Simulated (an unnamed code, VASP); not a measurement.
FeSi2 in VASP and in the unnamed code

```
CELL_PARAMETERS angstrom
2.68400 0.00000 0.00000
0.00000 2.68400 0.00000
0.00000 0.00000 5.12800
ATOMIC_POSITIONS crystal
Fe 0.00000 0.00000 0.00000
Si 0.50000 0.50000 0.27000
Si 0.50000 0.50000 0.73000
```

Alike in both runs: task relaxation of cell and atoms; functional LDA; k mesh 16 × 16 × 8; occupations gaussian, width 0.1 eV; no spin polarisation.

```csv
,VASP,unnamed code
version,VASP 6.6.1,unnamed code
potentials or method,"VASP PAW LDA potentials, release 64 (Fe, Si)","scalar-relativistic, plane waves, PAW"
plane-wave cutoff (eV),600,420
valence electrons in the cell,16,24
```

The unnamed code gave:

| Quantity | Value |
| --- | --- |
| gap on the k mesh at the Fermi level, each at its own relaxed structure (eV) | none |
| relaxed volume (Å³/atom) | 11.94 |
| relaxed length of the cell vector where the two differ most in proportion (Å) | 5.067 |

Problem. Which values does VASP return?

Solution. gap on the k mesh at the Fermi level, each at its own relaxed structure (eV): none; relaxed volume (Å³/atom): 11.97; relaxed length of the cell vector where the two differ most in proportion (Å): 5.071.

LDA's correlation is that of Perdew and Zunger in VASP and of Perdew and Wang (1992) in the unnamed code. A gap of «none» marks a metal or a gap that the smearing closes. VASP's potentials hold 16 valence electrons a cell and the unnamed code's 24, so a difference there can come from the potentials and not from the codes.

Run times:

- unnamed code: 41 s of wall time on 2 threads of an Intel Xeon at 2.5 GHz (Skylake/Cascade Lake), started by `dft run input.yaml --threads 2 --pin off --max-ram 5120MiB --backend cpu --events-out ev --progress --plain --runs-dir out`.

Each time is that of a single run on a shared host, so it is rough. The unnamed code's time covers its whole relaxation, of 5 steps. The unnamed code was a development build.
